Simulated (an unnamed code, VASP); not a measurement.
Two plane-wave programs on Ta4O

```
CELL_PARAMETERS angstrom
4.82620 0.00000 0.00000
-2.41310 4.17961 0.00000
0.00000 0.00000 3.59677
ATOMIC_POSITIONS crystal
Ta 0.50000 0.00000 0.50000
Ta 0.00000 0.50000 0.50000
Ta 0.50000 0.50000 0.50000
Ta 0.00000 0.00000 0.00000
O 0.00000 0.00000 0.50000
```

Alike in both runs: task relaxation of cell and atoms; functional PBE; k mesh 6 × 6 × 6; occupations gaussian, width 0.1 eV; no spin polarisation.

```csv
,VASP,unnamed code
version,VASP 6.6.1,unnamed code
potentials or method,"VASP PAW PBE potentials, release 64 (Ta_pv, O)","scalar-relativistic, plane waves, PAW"
plane-wave cutoff (eV),600,420
valence electrons in the cell,50,58
```

|  | VASP | unnamed code | unnamed code less VASP |
| --- | --- | --- | --- |
| gap on the k mesh at the Fermi level, each at its own relaxed structure (eV) | none | none | - |
| relaxed volume (Å³/atom) | 19.00 | 18.98 | -0.026 |
| relaxed length of the cell vector where the two differ most in proportion (Å) | 3.788 | 3.784 | -0.0040 |

A gap of «none» marks a metal or a gap that the smearing closes. VASP's potentials hold 50 valence electrons a cell and the unnamed code's 58, so a difference there can come from the potentials and not from the codes.

Spin-orbit coupling is off throughout. Noted on VASP's run: the volume moved by over 15 %.

Cost of the runs:

- unnamed code: 15 s of wall time on 1 thread of an AMD EPYC 9R45 (Zen 5), started by `dft run input.yaml --threads 1 --pin off --max-ram 2560MiB --backend cpu --events-out ev --progress --plain --runs-dir out`.

Each time is that of a single run on a shared host, so it is rough. The unnamed code's time covers its whole relaxation, of 8 steps. The unnamed code was a development build. These times show the scale of the cost.
